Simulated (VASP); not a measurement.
Here is a VASP 6.6.1 calculation.

Contents of INCAR:

```
SYSTEM = PIr
  ALGO = Normal
  EDIFF = 1E-6
  ENCUT = 520
  GGA = PE
  ISIF = 2
  ISMEAR = 0
  LASPH = .TRUE.
  LCHARG = .TRUE.
  LELF = .TRUE.
  LREAL = .FALSE.
  LVHAR = .TRUE.
  LWAVE = .FALSE.
  NBANDS = 14
  NELM = 60
  PREC = Accurate
  SIGMA = 0.05
```

The input KPOINTS:

```
k-points
0
G
  12 12 12
  0 0 0
```

File POSCAR:

```
PIr
1.0
    0.0393876305      2.6258420330      2.6258420330
    2.6258420330      0.0393876305      2.6258420330
    2.6652296635      2.6652296635      0.0000000000
Ir P
1 1
Direct
    0.0000000000      0.0000000000      0.0000000000
    0.2500000000      0.2500000000      0.2500000000
```

Potentials or basis: VASP PAW PBE potentials, release 64 (Ir, P).

Run with:

```sh
$ cat potpaw_PBE.64/Ir/POTCAR potpaw_PBE.64/P/POTCAR > POTCAR
$ mpirun -np 1 vasp_std > vasp.out
```

Question: Predict the band gap on the k mesh.

Answer: Zero (band 7 reaches 10.47 eV, above the bottom of band 8 at 6.15 eV).

Question: What does it give for the pressure?

Answer: 0.6 GPa.

Stress tensor (GPa, compression positive):
```
 0.54 -2.33  0.00
-2.33  0.54  0.00
 0.00  0.00  0.62
```

Caveat: spin-orbit coupling is left out, which moves the levels of the heavy elements.

The PBE single point behind this (2 atoms in its input) needed 2.9 min of wall time on one MPI rank of AMD EPYC 7R13. The host was shared with other jobs.
